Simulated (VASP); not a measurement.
# W (P4_2/mmc) in VASP: further runs

Runs on W. Level: PBEsol. Tasks: single point.

All numbers are computed with VASP 6.6.1; they aren't measurements. Logs are shortened: lines on timing, memory, paths and dates and some standing lists are left out, and cuts for length are marked.

### 1 The cell of the first run

Symmetry: P4_2/mmc, No. 131, tetragonal system. Conventional cell: a = 5.032 Å, b = 5.032 Å, c = 4.831 Å, α = 90.00°, β = 90.00°, γ = 90.00°. W (site symmetry mmm) has 12 W at 2.72 to 2.81 Å within 3.6 Å. W (site symmetry -4m2) has 14 W at 2.42 to 3.06 Å within 3.2 Å. Within 3.3 Å of W (site symmetry m2m) lie 14 W at 2.52 to 3.06 Å.

### 2 Single point, PBEsol (strain +0.000 along x and y, -0.040 along z)

Contents of INCAR:

```
ALGO = Fast ; EDIFF = 1E-6
ENCUT = 520 ; GGA = PS
ISIF = 2 ; ISMEAR = 0
LASPH = True ; LCHARG = False
LREAL = False ; LWAVE = False
NBANDS = 66 ; NELM = 100
PREC = Accurate ; SIGMA = 0.15
```

Contents of KPOINTS:

```
k-points
0
Gamma
  8 8 8
```

Contents of POSCAR:

```
W
1.0
    5.0320434148      0.0000000000      0.0000000000
    0.0000000000      5.0320434148      0.0000000000
    0.0000000000      0.0000000000      4.8307616782
W
8
Direct
    0.0000000000      0.0000000000      0.0000000000
    0.5000000000      0.5000000000      0.5000000000
    0.0000000000      0.5000000000      0.2500000000
    0.0000000000      0.5000000000      0.7500000000
    0.2500000000      0.0000000000      0.5000000000
    0.7500000000      0.0000000000      0.5000000000
    0.5000000000      0.7500000000      0.0000000000
    0.5000000000      0.2500000000      0.0000000000
```

Potentials or basis: VASP PAW PBE potentials, release 64 (W_sv).

Command:

```console
$ cat potpaw_PBE.64/W_sv/POTCAR > POTCAR
$ mpirun -np 1 vasp_std > vasp.out
```

OUTCAR:

```text
EDIFF = 1E-6
   ENCUT = 520
   GGA = PS
   ISIF = 2
   ISMEAR = 0
   LASPH = True
   LREAL = False
   NELM = 100
   PREC = Accurate

 ion  position               nearest neighbor table
   1  0.000  0.000  0.000-   5 2.72   6 2.72   5 2.72   6 2.72   3 2.79   4 2.79   3 2.79   4 2.79
                             7 2.81   8 2.81   7 2.81   8 2.81
   2  0.500  0.500  0.500-   7 2.72   8 2.72   7 2.72   8 2.72   3 2.79   4 2.79   3 2.79   4 2.79
                             5 2.81   6 2.81   5 2.81   6 2.81
   3  0.000  0.500  0.250-   4 2.42   4 2.42   1 2.79   2 2.79   1 2.79   2 2.79   8 3.06   5 3.06
                             6 3.06   5 3.06   6 3.06   7 3.06   7 3.06   8 3.06
   4  0.000  0.500  0.750-   3 2.42   3 2.42   1 2.79   2 2.79   1 2.79   2 2.79   8 3.06   5 3.06
                             6 3.06   5 3.06   6 3.06   7 3.06   7 3.06   8 3.06
   5  0.250  0.000  0.500-   6 2.52   6 2.52   1 2.72   1 2.72   2 2.81   2 2.81   7 3.00   8 3.00
                             8 3.00   7 3.00   3 3.06   3 3.06   4 3.06   4 3.06
   6  0.750  0.000  0.500-   5 2.52   5 2.52   1 2.72   1 2.72   2 2.81   2 2.81   7 3.00   8 3.00
                             8 3.00   7 3.00   3 3.06   3 3.06   4 3.06   4 3.06
   7  0.500  0.750  0.000-   8 2.52   8 2.52   2 2.72   2 2.72   1 2.81   1 2.81   5 3.00   6 3.00
                             5 3.00   6 3.00   3 3.06   4 3.06   3 3.06   4 3.06
   8  0.500  0.250  0.000-   7 2.52   7 2.52   2 2.72   2 2.72   1 2.81   1 2.81   5 3.00   6 3.00
                             5 3.00   6 3.00   3 3.06   4 3.06   3 3.06   4 3.06

  LATTYP: Found a simple tetragonal cell.
 ALAT       =     5.0320434148
 C/A-ratio  =     0.9600000000

  Lattice vectors:

 A1 = (   5.0320434148,   0.0000000000,   0.0000000000)
 A2 = (   0.0000000000,   5.0320434148,   0.0000000000)
 A3 = (   0.0000000000,   0.0000000000,   4.8307616782)

Analysis of symmetry for initial positions (statically):
=====================================================================
 Subroutine PRICEL returns:
 Original cell was already a primitive cell.

 Routine SETGRP: Setting up the symmetry group for a
 simple tetragonal supercell.

 Subroutine GETGRP returns: Found 16 space group operations
 (whereof  8 operations were pure point group operations)
 out of a pool of 16 trial point group operations.

The static configuration has the point symmetry D_2h.
 The point group associated with its full space group is D_4h.

Analysis of symmetry for dynamics (positions and initial velocities):
=====================================================================
 Subroutine PRICEL returns:
 Original cell was already a primitive cell.

 Routine SETGRP: Setting up the symmetry group for a
 simple tetragonal supercell.

 Subroutine GETGRP returns: Found 16 space group operations
 (whereof  8 operations were pure point group operations)
 out of a pool of 16 trial point group operations.

The dynamic configuration has the point symmetry D_2h.
 The point group associated with its full space group is D_4h.

 Subroutine INISYM returns: Found 16 space group operations
 (whereof  8 operations are pure point group operations),
 and found     1 'primitive' translations

----------------------------------------------------------------------------------------

                                     Primitive cell

  volume of cell :     122.3219

  direct lattice vectors                    reciprocal lattice vectors
     5.032043415  0.000000000  0.000000000     0.198726425  0.000000000  0.000000000
     0.000000000  5.032043415  0.000000000     0.000000000  0.198726425  0.000000000
     0.000000000  0.000000000  4.830761678     0.000000000  0.000000000  0.207006693

  length of vectors
     5.032043415  5.032043415  4.830761678     0.198726425  0.198726425  0.207006693

  position of ions in fractional coordinates (direct lattice)
     0.000000000  0.000000000  0.000000000
     0.500000000  0.500000000  0.500000000
     0.000000000  0.500000000  0.250000000
     0.000000000  0.500000000  0.750000000
     0.250000000  0.000000000  0.500000000
     0.750000000  0.000000000  0.500000000
     0.500000000  0.750000000  0.000000000
     0.500000000  0.250000000  0.000000000

  ion indices of the primitive-cell ions
   primitive index   ion index
                 1           1
                 2           2
                 3           3
                 4           4
                 5           5
                 6           6
                 7           7
                 8           8

----------------------------------------------------------------------------------------

 KPOINTS: k-points

Automatic generation of k-mesh.
 Grid dimensions read from file:
 generate k-points for:    8    8    8

 Generating k-lattice:

  Cartesian coordinates                     Fractional coordinates (reciprocal lattice)
     0.024840803  0.000000000  0.000000000     0.125000000  0.000000000  0.000000000
     0.000000000  0.024840803  0.000000000     0.000000000  0.125000000  0.000000000
     0.000000000  0.000000000  0.025875837     0.000000000  0.000000000  0.125000000

  Length of vectors
     0.024840803  0.024840803  0.025875837

  Shift w.r.t. Gamma in fractional coordinates (k-lattice)
     0.000000000  0.000000000  0.000000000

 Subroutine IBZKPT returns following result:
 ===========================================

 Found     75 irreducible k-points:

 Following reciprocal coordinates:
            Coordinates               Weight
  0.000000  0.000000  0.000000      1.000000
  0.125000  0.000000  0.000000      4.000000
  0.250000  0.000000  0.000000      4.000000
  0.375000  0.000000  0.000000      4.000000
  0.500000  0.000000  0.000000      2.000000
  0.125000  0.125000  0.000000      4.000000
[... 16 lines left out ...]
  0.375000  0.125000  0.125000     16.000000
  0.500000  0.125000  0.125000      8.000000
 [... further k-points ...]
   k-points           NKPTS =     75   k-points in BZ     NKDIM =     75   number of bands    NBANDS=     66
   number of dos      NEDOS =    301   number of ions     NIONS =      8
   total plane-waves  NPLWV =  57600
   dimension x,y,z NGX =    40 NGY =   40 NGZ =   36
   dimension x,y,z NGXF=    80 NGYF=   80 NGZF=   72
   ions per type =               8
   NGX,Y,Z   is equivalent  to a cutoff of  13.21, 13.21, 12.39 a.u.
   NGXF,Y,Z  is equivalent  to a cutoff of  26.43, 26.43, 24.78 a.u.
 SYSTEM =  unknown system
   PREC   = accura    normal or accurate (medium, high low for compatibility)
   ISTART =      0    job   : 0-new  1-cont  2-samecut
   ICHARG =      2    charge: 1-file 2-atom 10-const
   ISPIN  =      1    spin polarized calculation?
   LNONCOLLINEAR =      F non collinear calculations
   LSORBIT =      F    spin-orbit coupling
   LASPH  =      T    aspherical Exc in radial PAW
   ENCUT  =  520.0 eV  38.22 Ry    6.18 a.u.   9.36  9.36  8.98*2*pi/ulx,y,z
   NELM   =    100;   NELMIN=  2; NELMDL= -5     # of ELM steps
   EDIFF  = 0.1E-05   stopping-criterion for ELM
   LREAL  =      F    real-space projection
   EDIFFG = 0.1E-04   stopping-criterion for IOM
   NSW    =      0    number of steps for IOM
   IBRION =     -1    ionic relax: 0-MD 1-quasi-New 2-CG
   NFREE  =      0    steps in history (QN), initial steepest desc. (CG)
   ISIF   =      2    stress and relaxation
   ISYM   =      2    0-nonsym 1-usesym 2-fastsym
   POTIM  = 0.5000    time-step for ionic-motion
   TEBEG  =    0.0;   TEEND  =   0.0 temperature during run
   PSTRESS=    0.0 pullay stress
   NELECT =     112.0000    total number of electrons
   NUPDOWN=      -1.0000    fix difference up-down
   EMIN   =  10.00;   EMAX   =-10.00  energy-range for DOS
   EFERMI =   0.00;   METHOD = LEGACY
   ISMEAR =     0;   SIGMA  =   0.15  broadening in eV -4-tet -1-fermi 0-gaus
   EFERMI_NEDOS =   21; number of points for ismear=-14 and -15
   IALGO  =     68    algorithm
   IMIX   =      4    mixing-type and parameters
     AMIX     =   0.40;   BMIX     =  1.00
     AMIX_MAG =   1.60;   BMIX_MAG =  1.00
  volume/ion in A,a.u.               =      15.29       103.18
  Fermi-wavevector in a.u.,A,eV,Ry     =   1.589691  3.004080 34.383521  2.527117
  Thomas-Fermi vector in A             =   2.688501
   LORBIT       =      0    0 simple, 1 ext, 2 COOP (PROOUT), +10 PAW based schemes
   GGA     = PS    functional components
   LHFCALC =     F    Hartree Fock is set to
   AEXX    =    0.0000 exact exchange contribution
   IVDW    =     0    specifies the selected vdW correction
   LEPSILON=     F    determine dielectric tensor
   LRPA    =     F    only Hartree local field effects (RPA)
 non-spin polarized calculation
 RMM-DIIS sequential band-by-band and
 Gauss-broadening in eV      SIGMA  =   0.15
  energy-cutoff  :      520.00
  volume of cell :      122.32
 maximum number of plane-waves:      3378
 NGX is ok and might be reduce to    40

 number of electron     111.9999952 magnetization

 Free energy of the ion-electron system (eV)
  ---------------------------------------------------
  ext. energy  EPLUGINS =         0.00000000
  ---------------------------------------------------
  free energy    TOTEN  =      -109.20600872 eV

  energy without entropy =     -109.17889537  energy(sigma->0) =     -109.19245204

 E-fermi :  11.5641     XC(G=0): -13.9500

 val. band max:       11.5626895118   @ k =   0.3750   0.0000   0.0000
 cond. band min:      11.5787750334   @ k =   0.0000   0.0000   0.2500
 fundamental gap:      0.0160855216
 Fermi energy:        11.5640646682

 k-point     1 :       0.0000    0.0000    0.0000
  band No.  band energies     occupation
      1     -62.3944      2.00000
      2     -62.3028      2.00000
      3     -62.2622      2.00000
      4     -62.1218      2.00000
      5     -62.1158      2.00000
      6     -62.1158      2.00000
[... 58 lines left out ...]
     65      13.6120      0.00000
     66      14.6518      0.00000

 k-point     2 :       0.1250    0.0000    0.0000
  band No.  band energies     occupation
      1     -62.3930      2.00000
      2     -62.3002      2.00000
      3     -62.2593      2.00000
      4     -62.1225      2.00000
      5     -62.1218      2.00000
      6     -62.1158      2.00000
[... 58 lines left out ...]
     65      14.4770      0.00000
     66      14.5764      0.00000

 k-point     3 :       0.2500    0.0000    0.0000
  band No.  band energies     occupation
      1     -62.3898      2.00000
      2     -62.2952      2.00000
      3     -62.2488      2.00000
      4     -62.1412      2.00000
      5     -62.1218      2.00000
      6     -62.1158      2.00000
[... 1438 lines left out ...]
     65      14.2503      0.00000
     66      14.7835      0.00000

 k-point    24 :       0.5000    0.1250    0.1250
  band No.  band energies     occupation
      1     -62.3750      2.00000
      2     -62.2831      2.00000
      3     -62.2026      2.00000
      4     -62.1959      2.00000
      5     -62.1320      2.00000
      6     -62.1223      2.00000
[... 58 lines left out ...]
     65      14.5436      0.00000
     66      14.5997      0.00000

 [... further k-points ...]
[... 5 lines left out ...]
  --------------------------------------------------------------------------------------
  -------------------------------------------------------------------------------------
  Total        6.2172223      6.2172223     23.6729326      0.0000000      0.0000000      0.0000000
  in kB       81.4334068     81.4334068    310.0689455      0.0000000      0.0000000      0.0000000
  external PRESSURE =     157.6452531 kB  Pullay stress =       0.0000000 kB

 VOLUME and BASIS-vectors are now :
 -----------------------------------------------------------------------------
  energy-cutoff  :      520.00
  volume of cell :      122.32
      direct lattice vectors                 reciprocal lattice vectors
     5.032043415  0.000000000  0.000000000     0.198726425  0.000000000  0.000000000
     0.000000000  5.032043415  0.000000000     0.000000000  0.198726425  0.000000000
     0.000000000  0.000000000  4.830761678     0.000000000  0.000000000  0.207006693

 POSITION                                       TOTAL-FORCE (eV/Angst)
 -----------------------------------------------------------------------------------
      0.00000      0.00000      0.00000         0.000000      0.000000      0.000000
      2.51602      2.51602      2.41538         0.000000      0.000000      0.000000
      0.00000      2.51602      1.20769         0.000000      0.000000     -0.000000
      0.00000      2.51602      3.62307         0.000000      0.000000     -0.000000
      1.25801      0.00000      2.41538         0.076459      0.000000      0.000000
      3.77403      0.00000      2.41538        -0.076459      0.000000      0.000000
      2.51602      3.77403      0.00000         0.000000      0.076459      0.000000
      2.51602      1.25801      0.00000         0.000000     -0.076459      0.000000
 -----------------------------------------------------------------------------------
    total drift:                               -0.000000     -0.000000      0.000000

  FREE ENERGIE OF THE ION-ELECTRON SYSTEM (eV)
  ---------------------------------------------------
  free  energy   TOTEN  =      -109.2060087167 eV

  energy  without entropy=     -109.1788953697  energy(sigma->0) =     -109.19245204
```

It took 17 min on 1 thread of AMD EPYC 7R43 (Zen 3), shared host; peak memory 0.46 GiB.

Results:

| Property | Result |
| --- | --- |
| Free energy | -109.2060 eV |
| Pressure | 15.8 GPa |
| Largest force | 0.076 eV/Å |
| Band gap on the k mesh | zero (bands 56 and 57 overlap by 1.09 eV) |

Forces in eV/Å, atoms in the order of the input:
```
W    0.000  0.000  0.000
W    0.000  0.000  0.000
W    0.000  0.000  0.000
W    0.000  0.000  0.000
W    0.076  0.000  0.000
W   -0.076  0.000  0.000
W    0.000  0.076  0.000
W    0.000 -0.076  0.000
```

Caveat: the cell differs from its parent crystal (strain +0.000 along x and y, -0.040 along z); the stress differs along the axes, from 8 to 31 GPa; the PAW data sets were made with another functional, which shifts forces and pressure a little; spin-orbit coupling is left out, which moves the levels of the heavy elements.

### 3 Single point, PBEsol (strain +0.000 along x and y, +0.040 along z)

Contents of INCAR:

```
SYSTEM = W
PREC = Accurate
ENCUT = 520
EDIFF = 1E-7
ISMEAR = 0
SIGMA = 0.15
LREAL = .False.
LASPH = .True.
NELM = 80
ALGO = Fast
ISIF = 2
LWAVE = .False.
LCHARG = .False.
GGA = PS
NBANDS = 66
```

Contents of KPOINTS:

```
Automatic mesh
0
Gamma
  8 8 8
  0 0 0
```

POSCAR: that of step 2 with these lines changed.

```diff
@@ -4,3 +4,3 @@
     0.0000000000      5.0320434148      0.0000000000
-    0.0000000000      0.0000000000      4.8307616782
+    0.0000000000      0.0000000000      5.2333251514
 W
```

Potentials or basis: VASP PAW PBE potentials, release 64 (W_sv).

Command:

```console
$ cat potpaw_PBE.64/W_sv/POTCAR > POTCAR
$ mpirun -np 1 vasp_std > vasp.out
```

Wall time 24 min (1 thread of AMD EPYC 7R43 (Zen 3), shared host); peak memory 0.5 GiB.

Results (log left out):

```
Free energy            : -109.3487 eV
Pressure               : -10.4 GPa
Largest force          : 0.021 eV/Å
Band gap on the k mesh : zero (bands 56 and 57 overlap by 0.89 eV)
```

Forces in eV/Å, atoms in the order of the input:
```
W    0.000  0.000  0.000
W    0.000  0.000  0.000
W    0.000  0.000  0.000
W    0.000  0.000  0.000
W   -0.021  0.000  0.000
W    0.021  0.000  0.000
W    0.000 -0.021  0.000
W    0.000  0.021  0.000
```

Stress tensor (GPa, compression positive):
```
 -5.01   0.00   0.00
  0.00  -5.01   0.00
  0.00   0.00 -21.13
```

Levels at points of the mesh, in eV from the Fermi level:
```csv
k point,band 54,band 55,band 56,band 57,band 58,band 59
"(0.00, 0.00, 0.00)",-1.33,-0.48,-0.48,-0.46,1.54,1.54
"(0.50, 0.00, 0.00)",-0.95,-0.88,-0.79,0.47,0.50,0.62
"(0.50, 0.50, 0.00)",-0.86,-0.86,0.10,0.10,0.22,0.43
"(0.00, 0.00, 0.50)",-1.09,-0.86,-0.86,0.66,0.66,0.91
"(0.50, 0.00, 0.50)",-0.95,-0.84,0.32,0.33,0.41,0.60
"(0.50, 0.50, 0.50)",-1.32,-1.26,-1.26,1.26,1.26,1.27
```

Caveat: the cell differs from its parent crystal (strain +0.000 along x and y, +0.040 along z); the stress differs along the axes, from -21 to -5 GPa; the PAW data sets were made with another functional, which shifts forces and pressure a little; spin-orbit coupling is left out, which moves the levels of the heavy elements.

(Continued in part 2 of 2.)

The gap in the log of VASP goes by the Fermi energy; the results here count the filled bands.